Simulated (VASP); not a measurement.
Write the native input for VASP 6.6.1 that does the following.

| Item | Value |
| --- | --- |
| Task | single point |
| Functional | LDA |
| Potentials or basis | VASP PAW LDA potentials, release 64 (Hg, Cs_sv) |
| Cutoff | 500 eV |
| k mesh | 4 × 4 × 4 |
| Occupations | fermi-dirac, width 0.05 eV |
| Spin | no spin polarisation |
| Dipole correction | no |
| Further INCAR settings | ALGO = Normal; EDIFF = 1e-06; NBANDS = 28 |

The structure of Cs3Hg lies in POSCAR:

```
Cs3Hg
1.0
    6.0436828707      0.0000000000      0.0000000000
    0.0000000000      6.0436828707      0.0000000000
    0.0000000000      0.0000000000      6.0436828707
Hg Cs
1 3
Direct
    0.0000000000      0.0000000000      0.0000000000
    0.0000000000      0.5000000000      0.5000000000
    0.5000000000      0.0000000000      0.5000000000
    0.5000000000      0.5000000000      0.0000000000
```

One way to write it, as run:

INCAR

```
SYSTEM = Cs3Hg
ALGO = Normal ; EDIFF = 1E-6
ENCUT = 500 ; GGA = CA
GGA_COMPAT = .False. ; ISIF = 2
ISMEAR = -1 ; LASPH = .True.
LCHARG = .False. ; LREAL = .False.
LWAVE = .False. ; NBANDS = 28
NELM = 120 ; PREC = Accurate
SIGMA = 0.05
```

KPOINTS

```
k-points
0
Gamma
  4 4 4
  0 0 0
```

Potentials or basis: VASP PAW LDA potentials, release 64 (Hg, Cs_sv).

The run is started by

```console
$ cat potpaw_LDA.64/Hg/POTCAR potpaw_LDA.64/Cs_sv/POTCAR > POTCAR
$ mpirun -np 1 vasp_std > vasp.out
```

Results of the run:

- Pressure: 0.0 GPa
- Band gap on the k mesh: zero (an odd number of electrons rules out a gap without spin polarisation)

Caveat: spin-orbit coupling is left out, which moves the levels of the heavy elements.

Run time: 38 s on 1 thread of Intel(R) Xeon(R) Processor (Emerald Rapids), with other jobs on the host, peak memory 0.27 GiB.
